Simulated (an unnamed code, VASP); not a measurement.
Sb: VASP beside the unnamed code

```
CELL_PARAMETERS angstrom
2.15420 1.24373 3.75800
-2.15420 1.24373 3.75800
0.00000 -2.48746 3.75800
ATOMIC_POSITIONS crystal
Sb 0.76651 0.76651 0.76651
Sb 0.23349 0.23349 0.23349
```

Alike in both runs: task relaxation of cell and atoms; functional r2SCAN; dispersion D3(BJ); k mesh 8 × 8 × 8; occupations fermi-dirac, width 0.05 eV; no spin polarisation.

|  | VASP | unnamed code |
| --- | --- | --- |
| version | VASP 6.6.1 | unnamed code |
| potentials or method | VASP PAW PBE potentials, release 64 (Sb) | unnamed-code PAW |
| plane-wave cutoff (eV) | 600 | 500 |
| valence electrons in the cell | 10 | 30 |

|  | VASP | unnamed code | unnamed code less VASP |
| --- | --- | --- | --- |
| gap on the k mesh at the Fermi level, each at its own relaxed structure (eV) | none | none | - |
| relaxed volume (Å³/atom) | 30.49 | 30.57 | +0.083 |
| relaxed length of the cell vector where the two differ most in proportion (Å) | 4.514 | 4.528 | +0.0141 |

VASP's potentials were made for PBE, not for r2SCAN. A gap of «none» marks a metal or a gap that the smearing closes. VASP's potentials hold 10 valence electrons a cell and the unnamed code's 30, so a difference there can come from the potentials and not from the codes.

Neither program's run includes spin-orbit coupling. Noted on the unnamed code's run: the plane-wave basis is chosen anew once the cell has moved, so the energies of steps on either side of that aren't comparable.

Cost of the runs:

|  | VASP | unnamed code |
| --- | --- | --- |
| wall time | not given | 16 s |
| run on | 1 core | 2 threads |
| processor | Intel Xeon 6975P-C (Granite Rapids) | Intel Xeon Platinum 8488C (Sapphire Rapids) |
| launch command | `mpirun -np 1 vasp_std > vasp.out` | `dft run input.yaml --threads 2 --pin off --max-ram 5120MiB --backend cpu --events-out ev --progress --plain --runs-dir out` |

Each run was timed once on a host shared with other jobs, which can slow it. The unnamed code's time covers its whole relaxation, of 5 steps. The unnamed code was a development build.
